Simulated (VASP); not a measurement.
# LiH (P6_3/mmc) in VASP: notebook

Aim: see how the results for LiH move with the level of theory and the settings. Levels: PBE, PBEsol, LDA. Tasks: single point.

Everything below comes from runs of VASP 6.6.1. Logs are shortened: lines on timing, memory, paths and dates and some standing lists are left out, and cuts for length are marked.

## (1) The cell of the first run

The structure is hexagonal, space group P6_3/mmc (No. 194). The conventional cell has a = 3.255 Å, b = 3.255 Å, c = 4.069 Å, α = 90.00°, β = 90.00°, γ = 120.00°. Li (site symmetry -6m2) has 5 H at 1.88 to 2.03 Å within 2.5 Å. H (site symmetry -6m2) has 5 Li at 1.88 to 2.03 Å within 2.5 Å.

## (2) Single point, PBE

Input file INCAR:

```
SYSTEM = LiH
PREC = Accurate
ENCUT = 750
EDIFF = 1E-6
ISMEAR = 0
SIGMA = 0.01
LREAL = .FALSE.
LASPH = .TRUE.
NELM = 120
ALGO = Normal
ISIF = 2
LWAVE = .FALSE.
LCHARG = .TRUE.
GGA = PE
LELF = .TRUE.
LVHAR = .TRUE.
NBANDS = 12
GGA_COMPAT = .FALSE.
```

Input file KPOINTS:

```
Automatic mesh
0
G
  6 6 4
  0 0 0
```

Input file POSCAR:

```
LiH
1.0
    3.2548234149      0.0000000000      0.0000000000
   -1.6274117074      2.8187597621      0.0000000000
    0.0000000000      0.0000000000      4.0690682547
Li H
2 2
Direct
    0.3333333333      0.6666666667      0.2500000000
    0.6666666667      0.3333333333      0.7500000000
    0.6666666667      0.3333333333      0.2500000000
    0.3333333333      0.6666666667      0.7500000000
```

Potentials or basis: VASP PAW PBE potentials, release 64 (Li_sv, H).

The run is started by

```console
> cat potpaw_PBE.64/Li_sv/POTCAR potpaw_PBE.64/H/POTCAR > POTCAR
> mpirun -np 1 vasp_std > vasp.out
```

OUTCAR:

```text
SYSTEM = LiH
   PREC = Accurate
   ENCUT = 750
   EDIFF = 1E-6
   ISMEAR = 0
   LREAL = .FALSE.
   LASPH = .TRUE.
   NELM = 120
   ISIF = 2
   GGA = PE

 ion  position               nearest neighbor table
   1  0.333  0.667  0.250-
   2  0.667  0.333  0.750-
   3  0.667  0.333  0.250-
   4  0.333  0.667  0.750-

  LATTYP: Found a hexagonal cell.
 ALAT       =     3.2548234149
 C/A-ratio  =     1.2501655961

  Lattice vectors:

 A1 = (   3.2548234149,   0.0000000000,   0.0000000000)
 A2 = (  -1.6274117074,   2.8187597621,   0.0000000000)
 A3 = (   0.0000000000,   0.0000000000,   4.0690682547)

Analysis of symmetry for initial positions (statically):
=====================================================================
 Subroutine PRICEL returns:
 Original cell was already a primitive cell.

 Routine SETGRP: Setting up the symmetry group for a
 hexagonal supercell.

 Subroutine GETGRP returns: Found 24 space group operations
 (whereof 12 operations were pure point group operations)
 out of a pool of 24 trial point group operations.

The static configuration has the point symmetry D_3d.
 The point group associated with its full space group is D_6h.

Analysis of symmetry for dynamics (positions and initial velocities):
=====================================================================
 Subroutine PRICEL returns:
 Original cell was already a primitive cell.

 Routine SETGRP: Setting up the symmetry group for a
 hexagonal supercell.

 Subroutine GETGRP returns: Found 24 space group operations
 (whereof 12 operations were pure point group operations)
 out of a pool of 24 trial point group operations.

The dynamic configuration has the point symmetry D_3d.
 The point group associated with its full space group is D_6h.

 Subroutine INISYM returns: Found 24 space group operations
 (whereof 12 operations are pure point group operations),
 and found     1 'primitive' translations

----------------------------------------------------------------------------------------

                                     Primitive cell

  volume of cell :      37.3319

  direct lattice vectors                    reciprocal lattice vectors
     3.254823415  0.000000000  0.000000000     0.307236330  0.177382978  0.000000000
    -1.627411707  2.818759762  0.000000000     0.000000000  0.354765955  0.000000000
     0.000000000  0.000000000  4.069068255     0.000000000  0.000000000  0.245756507

  length of vectors
     3.254823415  3.254823415  4.069068255     0.354765955  0.354765955  0.245756507

  position of ions in fractional coordinates (direct lattice)
     0.333333333  0.666666667  0.250000000
     0.666666667  0.333333333  0.750000000
     0.666666667  0.333333333  0.250000000
     0.333333333  0.666666667  0.750000000

  ion indices of the primitive-cell ions
   primitive index   ion index
                 1           1
                 2           2
                 3           3
                 4           4

----------------------------------------------------------------------------------------

 KPOINTS: Automatic mesh

Automatic generation of k-mesh.
 Grid dimensions read from file:
 generate k-points for:    6    6    4

 Generating k-lattice:

  Cartesian coordinates                     Fractional coordinates (reciprocal lattice)
     0.051206055  0.029563830  0.000000000     0.166666667  0.000000000  0.000000000
     0.000000000  0.059127659  0.000000000     0.000000000  0.166666667  0.000000000
     0.000000000  0.000000000  0.061439127     0.000000000  0.000000000  0.250000000

  Length of vectors
     0.059127659  0.059127659  0.061439127

  Shift w.r.t. Gamma in fractional coordinates (k-lattice)
     0.000000000  0.000000000  0.000000000

 Subroutine IBZKPT returns following result:
 ===========================================

 Found     21 irreducible k-points:

 Following reciprocal coordinates:
            Coordinates               Weight
  0.000000  0.000000  0.000000      1.000000
  0.166667 -0.000000  0.000000      6.000000
  0.333333  0.000000  0.000000      6.000000
  0.500000 -0.000000  0.000000      3.000000
  0.166667  0.166667  0.000000      6.000000
  0.333333  0.166667  0.000000     12.000000
[... 13 lines left out ...]
  0.333333  0.166667  0.500000     12.000000
  0.333333  0.333333  0.500000      2.000000
   k-points           NKPTS =     21   k-points in BZ     NKDIM =     21   number of bands    NBANDS=     12
   number of dos      NEDOS =    301   number of ions     NIONS =      4
   total plane-waves  NPLWV =  32400
   dimension x,y,z NGX =    30 NGY =   30 NGZ =   36
   dimension x,y,z NGXF=    60 NGYF=   60 NGZF=   72
   ions per type =               2   2
   NGX,Y,Z   is equivalent  to a cutoff of  15.32, 15.32, 14.71 a.u.
   NGXF,Y,Z  is equivalent  to a cutoff of  30.65, 30.65, 29.42 a.u.
 SYSTEM =  LiH
   PREC   = accura    normal or accurate (medium, high low for compatibility)
   ISTART =      0    job   : 0-new  1-cont  2-samecut
   ICHARG =      2    charge: 1-file 2-atom 10-const
   ISPIN  =      1    spin polarized calculation?
   LNONCOLLINEAR =      F non collinear calculations
   LSORBIT =      F    spin-orbit coupling
   LASPH  =      T    aspherical Exc in radial PAW
   ENCUT  =  750.0 eV  55.12 Ry    7.42 a.u.   7.27  7.27  9.09*2*pi/ulx,y,z
   NELM   =    120;   NELMIN=  2; NELMDL= -5     # of ELM steps
   EDIFF  = 0.1E-05   stopping-criterion for ELM
   LREAL  =      F    real-space projection
   EDIFFG = 0.1E-04   stopping-criterion for IOM
   NSW    =      0    number of steps for IOM
   IBRION =     -1    ionic relax: 0-MD 1-quasi-New 2-CG
   NFREE  =      0    steps in history (QN), initial steepest desc. (CG)
   ISIF   =      2    stress and relaxation
   ISYM   =      2    0-nonsym 1-usesym 2-fastsym
   POTIM  = 0.5000    time-step for ionic-motion
   TEBEG  =    0.0;   TEEND  =   0.0 temperature during run
   PSTRESS=    0.0 pullay stress
   NELECT =       8.0000    total number of electrons
   NUPDOWN=      -1.0000    fix difference up-down
   EMIN   =  10.00;   EMAX   =-10.00  energy-range for DOS
   EFERMI =   0.00;   METHOD = LEGACY
   ISMEAR =     0;   SIGMA  =   0.01  broadening in eV -4-tet -1-fermi 0-gaus
   EFERMI_NEDOS =   21; number of points for ismear=-14 and -15
   IALGO  =     38    algorithm
   IMIX   =      4    mixing-type and parameters
     AMIX     =   0.40;   BMIX     =  1.00
     AMIX_MAG =   1.60;   BMIX_MAG =  1.00
  volume/ion in A,a.u.               =       9.33        62.98
  Fermi-wavevector in a.u.,A,eV,Ry     =   0.979666  1.851300 13.058128  0.959745
  Thomas-Fermi vector in A             =   2.110537
   LORBIT       =      0    0 simple, 1 ext, 2 COOP (PROOUT), +10 PAW based schemes
   GGA     = PE    functional components
   LHFCALC =     F    Hartree Fock is set to
   AEXX    =    0.0000 exact exchange contribution
   IVDW    =     0    specifies the selected vdW correction
   LEPSILON=     F    determine dielectric tensor
   LRPA    =     F    only Hartree local field effects (RPA)
 non-spin polarized calculation
 Gauss-broadening in eV      SIGMA  =   0.01
  energy-cutoff  :      750.00
  volume of cell :       37.33
 maximum number of plane-waves:      1765
 NGX is ok and might be reduce to    30
   NGX = 15   NGY = 15   NGZ = 19

 number of electron       8.0000001 magnetization

 Free energy of the ion-electron system (eV)
  ---------------------------------------------------
  ext. energy  EPLUGINS =         0.00000000
  ---------------------------------------------------
  free energy    TOTEN  =       -12.15918827 eV

  energy without entropy =      -12.15918827  energy(sigma->0) =      -12.15918827

 E-fermi :  -0.0735     XC(G=0):  -7.8824

 val. band max:       -0.1672379190   @ k =   0.0000   0.0000   0.0000
 cond. band min:       1.6668616924   @ k =   0.3333   0.3333   0.0000
 fundamental gap:      1.8340996114
 Fermi energy:        -0.0734652549

 k-point     1 :       0.0000    0.0000    0.0000
  band No.  band energies     occupation
      1     -44.7834      2.00000
      2     -44.7260      2.00000
      3      -5.4013      2.00000
      4      -0.1672      2.00000
      5       2.9029      0.00000
      6      10.5261      0.00000
      7      10.5261      0.00000
      8      11.2121      0.00000
      9      13.2289      0.00000
     10      13.2289      0.00000
     11      14.9132      0.00000
     12      17.6021      0.00000

 k-point     2 :       0.1667   -0.0000    0.0000
  band No.  band energies     occupation
      1     -44.7782      2.00000
      2     -44.7276      2.00000
      3      -5.0734      2.00000
      4      -0.3509      2.00000
      5       3.4026      0.00000
      6       7.7548      0.00000
      7       9.0487      0.00000
      8      10.8897      0.00000
      9      14.3060      0.00000
     10      14.9854      0.00000
     11      15.0553      0.00000
     12      15.0762      0.00000

 k-point     3 :       0.3333    0.0000    0.0000
  band No.  band energies     occupation
      1     -44.7658      2.00000
      2     -44.7329      2.00000
      3      -4.1171      2.00000
      4      -1.0949      2.00000
      5       4.8693      0.00000
      6       5.1210      0.00000
      7       7.6314      0.00000
      8       9.9927      0.00000
      9      11.1234      0.00000
     10      14.3317      0.00000
     11      14.7363      0.00000
     12      15.4465      0.00000

 k-point     4 :       0.5000   -0.0000    0.0000
  band No.  band energies     occupation
      1     -44.7569      2.00000
      2     -44.7381      2.00000
      3      -2.9666      2.00000
      4      -2.2246      2.00000
      5       4.3150      0.00000
      6       6.6032      0.00000
      7       7.1394      0.00000
      8       8.4768      0.00000
      9       9.2993      0.00000
     10      14.3290      0.00000
     11      14.8943      0.00000
     12      15.6138      0.00000

 k-point     5 :       0.1667    0.1667    0.0000
  band No.  band energies     occupation
      1     -44.7693      2.00000
      2     -44.7312      2.00000
      3      -4.4283      2.00000
      4      -0.7536      2.00000
      5       4.3899      0.00000
      6       5.0327      0.00000
      7       8.4986      0.00000
      8      11.4048      0.00000
      9      12.4061      0.00000
     10      12.5914      0.00000
     11      14.8053      0.00000
     12      15.6535      0.00000
[... 183 lines left out ...]
      1     -44.7473      2.00000
      2     -44.7473      2.00000
      3      -2.5909      2.00000
      4      -2.5909      2.00000
      5       4.1194      0.00000
      6       4.1194      0.00000
      7       9.3246      0.00000
      8       9.3246      0.00000
      9      11.2187      0.00000
     10      11.2187      0.00000
     11      15.6470      0.00000
     12      15.6470      0.00000

 k-point    19 :       0.1667    0.1667    0.5000
  band No.  band energies     occupation
      1     -44.7499      2.00000
      2     -44.7499      2.00000
      3      -3.1886      2.00000
      4      -3.1886      2.00000
      5       6.1678      0.00000
      6       6.1678      0.00000
      7       8.8477      0.00000
      8       8.8477      0.00000
      9      12.7919      0.00000
     10      12.7919      0.00000
     11      15.1033      0.00000
     12      15.1033      0.00000

 k-point    20 :       0.3333    0.1667    0.5000
  band No.  band energies     occupation
      1     -44.7473      2.00000
      2     -44.7473      2.00000
      3      -2.5865      2.00000
      4      -2.5865      2.00000
      5       4.3530      0.00000
      6       4.3530      0.00000
      7       7.7894      0.00000
      8       7.7894      0.00000
      9      13.4600      0.00000
     10      13.4600      0.00000
     11      16.0270      0.00000
     12      16.0270      0.00000

 k-point    21 :       0.3333    0.3333    0.5000
  band No.  band energies     occupation
      1     -44.7464      2.00000
      2     -44.7464      2.00000
      3      -2.3231      2.00000
      4      -2.3231      2.00000
      5       3.9056      0.00000
      6       3.9056      0.00000
      7       6.8850      0.00000
      8       6.8850      0.00000
      9      14.7956      0.00000
     10      14.7956      0.00000
     11      17.5889      0.00000
     12      17.5889      0.00000

------------------------ aborting loop because EDIFF is reached ----------------------------------------

  FORCE on cell =-STRESS in cart. coord.  units (eV):
  Direction    XX          YY          ZZ          XY          YZ          ZX
  --------------------------------------------------------------------------------------
  -------------------------------------------------------------------------------------
  Total       -0.0196579     -0.0196579     -0.0173615     -0.0000000     -0.0000000      0.0000000
  in kB       -0.8436610     -0.8436610     -0.7451033     -0.0000000     -0.0000000      0.0000000
  external PRESSURE =      -0.8108084 kB  Pullay stress =       0.0000000 kB

 VOLUME and BASIS-vectors are now :
 -----------------------------------------------------------------------------
  energy-cutoff  :      750.00
  volume of cell :       37.33
      direct lattice vectors                 reciprocal lattice vectors
     3.254823415  0.000000000  0.000000000     0.307236330  0.177382978  0.000000000
    -1.627411707  2.818759762  0.000000000     0.000000000  0.354765955  0.000000000
     0.000000000  0.000000000  4.069068255     0.000000000  0.000000000  0.245756507

 POSITION                                       TOTAL-FORCE (eV/Angst)
 -----------------------------------------------------------------------------------
     -0.00000      1.87917      1.01727        -0.000000      0.000000      0.000000
      1.62741      0.93959      3.05180         0.000000     -0.000000      0.000000
      1.62741      0.93959      1.01727         0.000000     -0.000000      0.000000
     -0.00000      1.87917      3.05180         0.000000      0.000000      0.000000
 -----------------------------------------------------------------------------------
    total drift:                                0.000000     -0.000000      0.000000

  FREE ENERGIE OF THE ION-ELECTRON SYSTEM (eV)
  ---------------------------------------------------
  free  energy   TOTEN  =       -12.1591882653 eV

  energy  without entropy=      -12.1591882653  energy(sigma->0) =      -12.15918827
```

Wall time 7.3 s (1 thread of Intel Xeon 6975P-C (Granite Rapids), shared host); peak memory 0.16 GiB.

What came out:

| Quantity | Value |
| --- | --- |
| Free energy | -12.1592 eV |
| Pressure | -0.1 GPa |
| Band gap on the k mesh | 1.83 eV (least direct gap 3.07 eV) |

Levels at points of the mesh, in eV from the valence-band top:
```tsv
k point	band 1	band 2	band 3	band 4	band 5	band 6	band 7	band 8	band 9
(0.00, 0.00, 0.00)	-44.62	-44.56	-5.23	0.00	3.07	10.69	10.69	11.38	13.40
(0.50, 0.00, 0.00)	-44.59	-44.57	-2.80	-2.06	4.48	6.77	7.31	8.64	9.47
(0.00, 0.00, 0.50)	-44.59	-44.59	-3.73	-3.73	9.55	9.55	12.71	12.71	12.71
(0.50, 0.00, 0.50)	-44.58	-44.58	-2.42	-2.42	4.29	4.29	9.49	9.49	11.39
```

A k mesh can miss the band edges.

## (3) Single point, PBEsol

Input file INCAR:

```
ALGO     = Normal         # electronic algorithm
EDIFF    = 1E-6           # SCF threshold, eV
ENCUT    = 750            # plane-wave cutoff, eV
GGA      = PS             # functional
GGA_COMPAT= F            
ISIF     = 2              # what is computed and relaxed
ISMEAR   = 0              # smearing method
LASPH    = T              # aspherical terms in the spheres
LCHARG   = F              # write CHGCAR
LREAL    = F              # projectors in reciprocal space
LWAVE    = F              # write WAVECAR
NBANDS   = 12             # bands
NELM     = 120            # most SCF steps
PREC     = Accurate       # precision mode
SIGMA    = 0.01           # smearing width, eV
```

Input file KPOINTS:

```
k-points
0
Gamma
  6 6 4
```

POSCAR is that of step 2.

Potentials or basis: VASP PAW PBE potentials, release 64 (Li_sv, H).

The run is started by

```console
> cat potpaw_PBE.64/Li_sv/POTCAR potpaw_PBE.64/H/POTCAR > POTCAR
> mpirun -np 1 vasp_std > vasp.out
```

Wall time 6.6 s (1 thread of Intel Xeon 6975P-C (Granite Rapids), shared host); peak memory 0.17 GiB.

Results (log left out):

```
Free energy            : -12.0916 eV
Pressure               : -0.6 GPa
Band gap on the k mesh : 1.56 eV (least direct gap 2.83 eV)
```

Levels at points of the mesh, in eV from the valence-band top:
```csv
k point,band 1,band 2,band 3,band 4,band 5,band 6,band 7,band 8
"(0.00, 0.00, 0.00)",-44.04,-43.98,-5.35,0.00,2.83,10.51,10.51,11.22
"(0.50, 0.00, 0.00)",-44.02,-44.00,-2.86,-2.15,4.30,6.56,7.10,8.39
"(0.00, 0.00, 0.50)",-44.01,-44.01,-3.83,-3.83,9.44,9.44,12.52,12.52
"(0.50, 0.00, 0.50)",-44.00,-44.00,-2.49,-2.49,4.04,4.04,9.29,9.29
```

Caveat: the PAW data sets were made with another functional, which shifts forces and pressure a little. A k mesh can miss the band edges.

## (4) Single point, LDA

Input file INCAR:

```
PREC = Accurate
ENCUT = 750
EDIFF = 1E-6
ISMEAR = 0
SIGMA = 0.01
LREAL = F
LASPH = T
NELM = 120
ALGO = Normal
ISIF = 2
LWAVE = F
LCHARG = F
NBANDS = 12
GGA_COMPAT = F
```

Input file KPOINTS:

```
Automatic mesh
0
Gamma
  6 6 4
```

POSCAR is that of step 3.

Potentials or basis: VASP PAW LDA potentials, release 64 (Li_sv, H).

The run is started by

```console
> cat potpaw_LDA.64/Li_sv/POTCAR potpaw_LDA.64/H/POTCAR > POTCAR
> mpirun -np 1 vasp_std > vasp.out
```

It took 5.8 s on 1 thread of Intel Xeon 6975P-C (Granite Rapids), shared host; peak memory 0.14 GiB.

The run converged. Its results:

```yaml
Free_energy: -12.8104 eV
Pressure: -2.2 GPa
Band_gap_on_the_k_mesh: 1.45 eV (least direct gap 2.67 eV)
```

Stress tensor (GPa, compression positive):
```
-2.18  0.00  0.00
 0.00 -2.18  0.00
 0.00  0.00 -2.37
```

Levels at points of the mesh, in eV from the valence-band top:
| k point | band 1 | band 2 | band 3 | band 4 | band 5 | band 6 | band 7 | band 8 | band 9 |
| --- | --- | --- | --- | --- | --- | --- | --- | --- | --- |
| (0.00, 0.00, 0.00) | -43.81 | -43.74 | -5.38 | 0.00 | 2.67 | 10.25 | 10.25 | 11.26 | 12.94 |
| (0.50, 0.00, 0.00) | -43.78 | -43.76 | -2.90 | -2.21 | 4.28 | 6.36 | 6.89 | 8.25 | 9.12 |
| (0.00, 0.00, 0.50) | -43.78 | -43.78 | -3.87 | -3.87 | 9.43 | 9.43 | 12.24 | 12.24 | 12.24 |
| (0.50, 0.00, 0.50) | -43.77 | -43.77 | -2.54 | -2.54 | 3.96 | 3.96 | 9.07 | 9.07 | 11.14 |

## (5) The runs side by side

```csv
level,potentials or basis,gap on the mesh (eV),pressure (GPa)
PBE,"VASP PAW PBE potentials, release 64 (Li_sv, H)",1.83,-0.1
PBEsol,"VASP PAW PBE potentials, release 64 (Li_sv, H)",1.56,-0.6
LDA,"VASP PAW LDA potentials, release 64 (Li_sv, H)",1.45,-2.2
```

Alike in all rows: task single point; no spin polarisation; cell as given; k mesh 6 × 6 × 4; cutoff (eV) 750; smearing gaussian 0.01 eV.

Caveats: the PAW data sets were made with another functional, which shifts forces and pressure a little (at least some runs).

Absolute energies hang on the potentials; compare differences alone.
